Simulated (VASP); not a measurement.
Ti3O: single point with r2SCAN

Ti3O, a slab with vacuum:

```
CELL_PARAMETERS angstrom
2.93580 0.00000 0.00000
-1.46790 2.54247 0.00000
0.00000 0.00000 23.63619
ATOMIC_POSITIONS crystal
Ti 0.33333 0.66667 0.35962
Ti 0.66667 0.33333 0.45320
Ti 0.33333 0.66667 0.54674
O 0.33333 0.91667 0.60760
```

```json
{
 "Program": "VASP 6.6.1",
 "Task": "single point",
 "Functional": "r2SCAN",
 "Potentials or basis": "VASP PAW PBE potentials, release 64 (Ti_sv, O)",
 "Cutoff": "520 eV",
 "k mesh": "12 × 12 × 1",
 "Occupations": "gaussian, width 0.1 eV",
 "Spin": "no spin polarisation"
}
```

* Largest force: 2.326 eV/Å
* Band gap on the k mesh: zero (bands 21 and 22 overlap by 1.07 eV)

Forces in eV/Å, atoms in the order of the input:
```
Ti   0.038 -0.070  0.123
Ti  -0.099  0.256 -1.319
Ti   1.098 -1.940  0.665
O   -1.036  1.753  0.531
```

Levels at points of the mesh, in eV from the Fermi level:
| k point | band 18 | band 19 | band 20 | band 21 | band 22 | band 23 | band 24 | band 25 |
| --- | --- | --- | --- | --- | --- | --- | --- | --- |
| (0.00, 0.00, 0.00) | -2.06 | -1.40 | 0.00 | 0.80 | 0.84 | 0.91 | 0.95 | 1.02 |
| (0.50, 0.00, 0.00) | -2.24 | -1.54 | -0.74 | -0.08 | 0.46 | 1.10 | 1.44 | 2.31 |
| (0.00, 0.50, 0.00) | -2.15 | -1.61 | -0.85 | -0.77 | 0.45 | 1.07 | 1.38 | 2.32 |
| (0.50, 0.50, 0.00) | -2.21 | -1.66 | -0.79 | -0.08 | 0.36 | 1.05 | 1.45 | 1.70 |

Wall time 40 min on 1 thread of Intel(R) Xeon(R) Platinum 8488C (Sapphire Rapids), with other jobs on the host, peak memory 0.54 GiB.

Caveat: the PAW data sets were made with another functional, which shifts forces and pressure a little.
